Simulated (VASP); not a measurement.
The system is NaH.

```
CELL_PARAMETERS angstrom
2.93239 0.00000 0.00000
0.00000 2.93239 0.00000
0.00000 0.00000 2.93239
ATOMIC_POSITIONS crystal
Na 0.00000 0.00000 0.00000
H 0.50000 0.50000 0.50000
```

Base run:

```yaml
Program: VASP 6.6.1
Functional: PBEsol
Potentials_or_basis: VASP PAW PBE potentials, release 64 (Na_pv, H)
Cutoff: 500 eV
k_mesh: 6 × 6 × 6
Occupations: gaussian, width 0.01 eV
Spin: no spin polarisation
```

Its results: band gap on the k mesh 0.79 eV (least direct gap 4.37 eV); pressure 0.1 GPa.

Task: The run is repeated on the same cell with these changes: functional from PBEsol to PBE; k mesh from 6 × 6 × 6 to 10 × 10 × 10. What comes out?

Result: Band gap on the k mesh 1.03 eV (least direct gap 4.50 eV); pressure 0.7 GPa.

Several settings changed at once.

Caveats: the PAW data sets were made with another functional, which shifts forces and pressure a little (at least some runs).

A k mesh can miss the band edges.

Wall times with 2 atoms in the input: PBEsol single point, 3.2 s; PBE single point, 5.7 s. They ran on one MPI rank of Intel Xeon Platinum 8488C (Sapphire Rapids). Launch command: `mpirun -np 1 vasp_std > vasp.out`. This isn't a like-for-like benchmark. The hosts were shared with other jobs.
